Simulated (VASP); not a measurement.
# Ti8O17 (a cell with a defect) in VASP: further runs

The runs below take Ti8O17 (a cell with a defect) through single point, with PBE.

All numbers are computed with VASP 6.6.1; they aren't measurements. Logs are shortened: lines on timing, memory, paths and dates and some standing lists are left out, and cuts for length are marked.

**1. The cell of the first run**

The cell holds a defect, 25 atoms: a = 7.597 Å, b = 7.597 Å, c = 5.545 Å, α = 110.03°, β = 110.03°, γ = 90.00°.

**2. Single point, PBE**

INCAR reads:

```
PREC = Accurate ; ENCUT = 520
EDIFF = 1E-6 ; ISMEAR = -1
SIGMA = 0.01 ; LREAL = F
LASPH = T ; NELM = 120
ALGO = Normal ; ISIF = 2
LWAVE = F ; LCHARG = T
GGA = PE ; LELF = T
LVHAR = T ; NBANDS = 117
NELECT = 200.0 ; GGA_COMPAT = F
```

KPOINTS reads:

```
Automatic mesh
0
Gamma
  1 1 1
  0.25 0.25 0.25
```

POSCAR reads:

```
Ti8O17
1.0
    0.0000000000     -7.5970067500      0.0000000000
    7.5970067500      0.0000000000      0.0000000000
   -1.8992516900      1.8992516900      4.8515712600
Ti O
8 17
Direct
   -0.0085157399     -0.0118140777     -0.0168006852
    0.3762581620      0.1321784752      0.5029839294
    0.0346384770      0.5031742417     -0.0157302133
    0.3798963258      0.6337016716      0.5124552434
    0.5021107024      0.0189090500      0.0067849366
    0.8790792277      0.1206407781      0.5006625684
    0.4517089444      0.5079437205     -0.0049546544
    0.8653189045      0.6025421719      0.4424390215
    0.5145190388      0.2359860386      0.9293554058
    0.0992132718      0.0796088605      0.3872894033
    0.2713670745      0.0414654673      0.0848508461
    0.4066045896      0.3941053989      0.5733659801
    0.4712908994      0.7298827046      0.9039119967
    0.1065306137      0.5634698691      0.3901822075
    0.2852857531      0.6638693990      0.1638678077
    0.3910730144      0.9144394330      0.6142625564
    0.9404982529      0.2083773535      0.8944617132
    0.6001145596      0.0844208885      0.4138089308
    0.7701843774      0.0026593787      0.0826668566
    0.8773897979      0.3791936371      0.5482697820
    0.9673155368      0.7151117594      0.8834881161
    0.5919740516      0.5894443990      0.3978286499
    0.7714856747      0.5308356082      0.0737407830
    0.9048529826      0.8802372462      0.5635659064
    0.2133178377      0.3622903362      0.8609142530
```

Potentials or basis: VASP PAW PBE potentials, release 64 (Ti_sv, O).

Run with:

```sh
$ cat potpaw_PBE.64/Ti_sv/POTCAR potpaw_PBE.64/O/POTCAR > POTCAR
$ mpirun -np 1 vasp_std > vasp.out
```

OUTCAR:

```text
PREC = Accurate
   ENCUT = 520
   EDIFF = 1E-6
   ISMEAR = -1
   LREAL = F
   LASPH = T
   NELM = 120
   ISIF = 2
   GGA = PE
   NELECT = 200.0

 ion  position               nearest neighbor table
   1  0.991  0.988  0.983-  17 1.90  19 1.93  21 1.95  10 1.96  11 2.01  24 2.04
   2  0.376  0.132  0.503-  12 1.89  18 1.93  16 1.94  10 1.97  11 2.03   9 2.08
   3  0.035  0.503  0.984-  21 1.89  25 1.89  15 1.99  14 2.01  20 2.15  17 2.18  23 2.21
   4  0.380  0.634  0.512-  13 1.90  15 1.91  22 1.92  12 1.96  14 1.96  16 2.00
   5  0.502  0.019  0.007-   9 1.85  16 1.91  11 1.94  19 1.95  18 1.99  13 2.06
   6  0.879  0.121  0.501-  20 1.89  17 1.93  10 1.97  24 1.97  18 2.00  19 2.03
   7  0.452  0.508  0.995-  25 1.89  13 1.94  15 1.98  22 1.98   9 2.06  12 2.10  23 2.31
   8  0.865  0.603  0.442-  23 1.80  14 1.96  20 1.97  24 1.97  22 2.00  21 2.14
   9  0.515  0.236  0.929-   5 1.85   7 2.06   2 2.08
  10  0.099  0.080  0.387-   1 1.96   6 1.97   2 1.97
  11  0.271  0.041  0.085-   5 1.94   1 2.01   2 2.03
  12  0.407  0.394  0.573-   2 1.89   4 1.96   7 2.10
  13  0.471  0.730  0.904-   4 1.90   7 1.94   5 2.06
  14  0.107  0.563  0.390-   8 1.96   4 1.96   3 2.01
[... 8 lines left out ...]
  23  0.771  0.531  0.074-   8 1.80   3 2.21   7 2.31
  24  0.905  0.880  0.564-   8 1.97   6 1.97   1 2.04
  25  0.213  0.362  0.861-   7 1.89   3 1.89

  LATTYP: Found a base centered monoclinic cell.
 ALAT       =    10.7437899793
 B/A-ratio  =     1.0000000000
 C/A-ratio  =     0.5161543360
 COS(beta)  =    -0.4843512549

  Lattice vectors:

 A1 = (   0.0000000000,  -7.5970067500,   0.0000000000)
 A2 = (   7.5970067500,   0.0000000000,   0.0000000000)
 A3 = (  -1.8992516900,   1.8992516900,   4.8515712600)

Analysis of symmetry for initial positions (statically):
=====================================================================
 Subroutine PRICEL returns:
 Original cell was already a primitive cell.

 Routine SETGRP: Setting up the symmetry group for a
 base centered monoclinic supercell.

 Subroutine GETGRP returns: Found  1 space group operations
 (whereof  1 operations were pure point group operations)
 out of a pool of  4 trial point group operations.

The static configuration has the point symmetry C_1 .

Analysis of symmetry for dynamics (positions and initial velocities):
=====================================================================
 Subroutine PRICEL returns:
 Original cell was already a primitive cell.
[... 133 lines left out ...]
   NSW    =      0    number of steps for IOM
   IBRION =     -1    ionic relax: 0-MD 1-quasi-New 2-CG
   NFREE  =      0    steps in history (QN), initial steepest desc. (CG)
   ISIF   =      2    stress and relaxation
   ISYM   =      2    0-nonsym 1-usesym 2-fastsym
   POTIM  = 0.5000    time-step for ionic-motion
   TEBEG  =    0.0;   TEEND  =   0.0 temperature during run
   PSTRESS=    0.0 pullay stress
   NELECT =     200.0000    total number of electrons
   NUPDOWN=      -1.0000    fix difference up-down
   EMIN   =  10.00;   EMAX   =-10.00  energy-range for DOS
   EFERMI =   0.00;   METHOD = LEGACY
   ISMEAR =    -1;   SIGMA  =   0.01  broadening in eV -4-tet -1-fermi 0-gaus
   EFERMI_NEDOS =   21; number of points for ismear=-14 and -15
   IALGO  =     38    algorithm
   IMIX   =      4    mixing-type and parameters
     AMIX     =   0.40;   BMIX     =  1.00
     AMIX_MAG =   1.60;   BMIX_MAG =  1.00
  volume/ion in A,a.u.               =      11.20        75.58
  Fermi-wavevector in a.u.,A,eV,Ry     =   1.463398  2.765421 29.137321  2.141533
  Thomas-Fermi vector in A             =   2.579497
   LORBIT       =      0    0 simple, 1 ext, 2 COOP (PROOUT), +10 PAW based schemes
   GGA     = PE    functional components
   LHFCALC =     F    Hartree Fock is set to
   AEXX    =    0.0000 exact exchange contribution
   IVDW    =     0    specifies the selected vdW correction
   LEPSILON=     F    determine dielectric tensor
   LRPA    =     F    only Hartree local field effects (RPA)
 non-spin polarized calculation
  energy-cutoff  :      520.00
  volume of cell :      280.01
 maximum number of plane-waves:      7534
 NGX is ok and might be reduce to    56

 number of electron     199.9999994 magnetization

 Free energy of the ion-electron system (eV)
  ---------------------------------------------------
  ext. energy  EPLUGINS =         0.00000000
  ---------------------------------------------------
  free energy    TOTEN  =      -208.77582253 eV

  energy without entropy =     -208.77582253  energy(sigma->0) =     -208.77582253

 E-fermi :   4.1259     XC(G=0): -10.9141

 val. band max:        3.8140682712   @ k =   0.2500   0.2500   0.2500
 cond. band min:       6.2561134128   @ k =   0.2500   0.2500   0.2500
 fundamental gap:      2.4420451416
 Fermi energy:         4.1259402788

 k-point     1 :       0.2500    0.2500    0.2500
  band No.  band energies     occupation
      1     -53.0927      2.00000
      2     -52.9395      2.00000
      3     -52.8992      2.00000
      4     -52.7871      2.00000
      5     -52.7703      2.00000
      6     -52.7196      2.00000
[... 104 lines left out ...]
    111       7.0801      0.00000
    112       7.0943      0.00000
 [bands above 112 left out]

------------------------ aborting loop because EDIFF is reached ----------------------------------------

  FORCE on cell =-STRESS in cart. coord.  units (eV):
  Direction    XX          YY          ZZ          XY          YZ          ZX
  --------------------------------------------------------------------------------------
  -------------------------------------------------------------------------------------
  Total       24.0653869     21.3077046     27.9838251     -1.1510764      0.7076701     -1.3816714
  in kB      137.7006501    121.9213636    160.1217106     -6.5863877      4.0492442     -7.9058383
  external PRESSURE =     139.9145748 kB  Pullay stress =       0.0000000 kB

 VOLUME and BASIS-vectors are now :
 -----------------------------------------------------------------------------
  energy-cutoff  :      520.00
  volume of cell :      280.01
      direct lattice vectors                 reciprocal lattice vectors
     0.000000000 -7.597006750  0.000000000     0.000000000 -0.131630790  0.051529698
     7.597006750  0.000000000  0.000000000     0.131630790  0.000000000  0.051529698
    -1.899251690  1.899251690  4.851571260     0.000000000  0.000000000  0.206118790

 POSITION                                       TOTAL-FORCE (eV/Angst)
 -----------------------------------------------------------------------------------
      5.63991     -5.66497      4.77006        -0.015054     -0.008690     -0.005881
      0.04887     -1.90314      2.44026         0.007059      0.005847      0.006884
      1.95324      1.60623      4.77526        -0.034182      0.082459     -0.006459
      3.84095     -1.91279      2.48621        -0.012221      0.001863      0.028441
      0.13077     -3.80165      0.03292        -0.040997      0.007496      0.019902
     -0.03438     -5.72749      2.42900        -0.005100      0.003038     -0.009174
[... 17 lines left out ...]
      5.61681     -5.80382      2.73418        -0.006629     -0.005073     -0.009668
      1.11723      0.01452      4.17679        -0.061885     -0.008687     -0.052053
 -----------------------------------------------------------------------------------
    total drift:                                0.001131     -0.001199      0.000006

  FREE ENERGIE OF THE ION-ELECTRON SYSTEM (eV)
  ---------------------------------------------------
  free  energy   TOTEN  =      -208.7758225307 eV

  energy  without entropy=     -208.7758225307  energy(sigma->0) =     -208.77582253
```

Wall time 2.8 min (1 thread of Intel Xeon (Emerald Rapids), shared host); peak memory 0.36 GiB.

Results:

| Property | Result |
| --- | --- |
| Free energy | -208.7758 eV |
| Largest force | 0.111 eV/Å |

Forces in eV/Å, atoms in the order of the input:
```
Ti  -0.015 -0.009 -0.006
Ti   0.007  0.006  0.007
Ti  -0.034  0.082 -0.006
Ti  -0.012  0.002  0.028
Ti  -0.041  0.007  0.020
Ti  -0.005  0.003 -0.009
Ti   0.002 -0.090 -0.008
Ti  -0.014  0.006  0.089
O    0.052 -0.012  0.011
O   -0.006 -0.004  0.017
O    0.006  0.014 -0.013
O    0.015 -0.004 -0.012
O    0.015  0.000  0.038
O   -0.018  0.017  0.027
O    0.063  0.002 -0.023
O   -0.020  0.005 -0.031
O    0.037  0.013  0.039
O   -0.009 -0.014  0.021
O   -0.005 -0.008 -0.018
O    0.023  0.007 -0.010
O    0.025  0.013 -0.014
O   -0.005 -0.034  0.026
O    0.010  0.011 -0.110
O   -0.007 -0.005 -0.010
O   -0.062 -0.009 -0.052
```

Levels at points of the mesh, in eV from the Fermi level:
```csv
k point,band 98,band 99,band 100,band 101,band 102,band 103
"(0.25, 0.25, 0.25)",-0.72,-0.47,-0.31,2.13,2.31,2.39
```

Caveat: the k points lie up to 1.28 Å⁻¹ apart, too coarse for converged energies, forces and pressures; the cell carries a net charge on a neutralising background, which shifts energy and pressure; the cell is charged against a uniform background, so pressure and absolute levels hang on convention.

**3. Single point, PBE**

INCAR reads:

```
SYSTEM = Ti8O17
  PREC = Accurate
  ENCUT = 520
  EDIFF = 1E-6
  ISMEAR = -1
  SIGMA = 0.01
  LREAL = .False.
  LASPH = .True.
  NELM = 120
  ALGO = Normal
  ISIF = 2
  LWAVE = .False.
  LCHARG = .False.
  GGA = PE
  NELECT = 200.0
  NBANDS = 117
  GGA_COMPAT = .False.
```

KPOINTS is that of step 2.

POSCAR reads:

```
Ti8O17
1.0
    0.0000000000     -7.5970067500      0.0000000000
    7.5970067500      0.0000000000      0.0000000000
   -1.8992516900      1.8992516900      4.8515712600
Ti O
8 17
Direct
   -0.0013040178     -0.0010341747      0.0051195785
    0.3834698630      0.1429582957      0.5249041730
    0.0418502036      0.5139540358      0.0061899534
    0.3871080729      0.6444815444      0.5343755375
    0.5093223424      0.0296888341      0.0287051334
    0.8862909574      0.1314206264      0.5225828632
    0.4589206158      0.5187235112      0.0169656376
    0.8725306310      0.6133219631      0.4643592517
    0.5217307515      0.2467658780      0.9512757316
    0.1064249688      0.0903886529      0.4092096959
    0.2785788427      0.0522453595      0.1067711824
    0.4138163427      0.4048851936      0.5952863197
    0.4785025908      0.7406625527      0.9258322220
    0.1137423127      0.5742497355      0.4121023670
    0.2924974737      0.6746492995      0.1857880575
    0.3982846513      0.9252192891      0.6361827611
    0.9477099434      0.2191572144      0.9163818816
    0.6073262099      0.0952006942      0.4357291456
    0.7773960866      0.0134392821      0.1045871477
    0.8846014977      0.3899735313      0.5701901202
    0.9745272753      0.7258915873      0.9054083233
    0.5991857155      0.6002242824      0.4197489619
    0.7786973802      0.5416154532      0.0956609674
    0.9120646953      0.8910170636      0.5854861957
    0.2205295022      0.3730702381      0.8828346056
```

Potentials or basis: VASP PAW PBE potentials, release 64 (Ti_sv, O).

Run with:

```sh
$ cat potpaw_PBE.64/Ti_sv/POTCAR potpaw_PBE.64/O/POTCAR > POTCAR
$ mpirun -np 1 vasp_std > vasp.out
```

Run time: 2.5 min. Hardware: 1 thread of Intel Xeon 8481C, shared host; peak memory 0.36 GiB.

The run converged. Its results:

```
Free energy   : -208.7758 eV
Largest force : 0.111 eV/Å
```

Forces on the atoms (eV/Å):
```
Ti  -0.015 -0.009 -0.006
Ti   0.007  0.006  0.007
Ti  -0.034  0.083 -0.006
Ti  -0.012  0.002  0.029
Ti  -0.042  0.008  0.020
Ti  -0.005  0.003 -0.010
Ti   0.002 -0.091 -0.008
Ti  -0.014  0.006  0.089
O    0.052 -0.012  0.011
O   -0.006 -0.004  0.017
O    0.006  0.014 -0.014
O    0.015 -0.004 -0.012
O    0.015  0.000  0.037
O   -0.018  0.017  0.027
O    0.063  0.001 -0.023
O   -0.020  0.005 -0.031
O    0.037  0.013  0.039
O   -0.009 -0.014  0.021
O   -0.005 -0.008 -0.018
O    0.023  0.007 -0.010
O    0.025  0.013 -0.014
O   -0.006 -0.035  0.026
O    0.010  0.012 -0.110
O   -0.007 -0.005 -0.010
O   -0.062 -0.009 -0.052
```

Levels at points of the mesh, in eV from the Fermi level:
| k point | band 96 | band 97 | band 98 | band 99 | band 100 | band 101 | band 102 | band 103 | band 104 | band 105 |
| --- | --- | --- | --- | --- | --- | --- | --- | --- | --- | --- |
| (0.25, 0.25, 0.25) | -1.03 | -0.85 | -0.72 | -0.47 | -0.31 | 2.13 | 2.31 | 2.39 | 2.48 | 2.55 |

Caveat: the k points lie up to 1.28 Å⁻¹ apart, too coarse for converged energies, forces and pressures; the cell carries a net charge on a neutralising background, which shifts energy and pressure; the cell is charged against a uniform background, so pressure and absolute levels hang on convention.

(Part 1 of 2 ends here.)
